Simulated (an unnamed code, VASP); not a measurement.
# Al2O3 in VASP and in the unnamed code

```
CELL_PARAMETERS angstrom
2.38025 1.37424 4.33187
-2.38025 1.37424 4.33187
0.00000 -2.74848 4.33187
ATOMIC_POSITIONS crystal
Al 0.85216 0.85216 0.85216
Al 0.64784 0.64784 0.64784
Al 0.14784 0.14784 0.14784
Al 0.35216 0.35216 0.35216
O 0.05668 0.75000 0.44332
O 0.75000 0.44332 0.05668
O 0.44332 0.05668 0.75000
O 0.94332 0.25000 0.55668
O 0.25000 0.55668 0.94332
O 0.55668 0.94332 0.25000
```

Alike in both runs: task relaxation of cell and atoms; functional PBE; dispersion D3(BJ); k mesh 7 × 7 × 7; occupations fermi-dirac, width 0.05 eV; no spin polarisation.

|  | VASP | unnamed code |
| --- | --- | --- |
| version | VASP 6.6.1 | unnamed code |
| potentials or method | VASP PAW PBE potentials, release 64 (Al, O) | unnamed-code PAW |
| plane-wave cutoff (eV) | 600 | 420 |
| valence electrons in the cell | 48 | 48 |

|  | VASP | unnamed code | unnamed code less VASP |
| --- | --- | --- | --- |
| relaxed volume (Å³/atom) | 8.58 | 8.60 | +0.015 |
| relaxed length of the cell vector where the two differ most in proportion (Å) | 5.145 | 5.148 | +0.0033 |

Noted on the unnamed code's run: odd divisions of the mesh miss points on the zone boundary, where band edges often lie, so the gap on the mesh can be too wide; the plane-wave basis is chosen anew once the cell has moved, so the energies of steps on either side of that aren't comparable.

Cost of the runs:

|  | VASP | unnamed code |
| --- | --- | --- |
| wall time | not given | 12 s |
| run on | 1 core | 4 threads |
| processor | Intel Xeon Platinum 8488C (Sapphire Rapids) | Intel Xeon at 2.7 GHz |
| launch command | `mpirun -np 1 vasp_std > vasp.out` | `dft run input.yaml --threads 4 --pin off --max-ram 11264MiB --backend cpu --events-out ev --progress --plain --runs-dir out` |

Each run was timed once on a host shared with other jobs, which can slow it. The unnamed code's time covers its whole relaxation, of 6 steps. The unnamed code was a development build. These times show the scale of the cost.
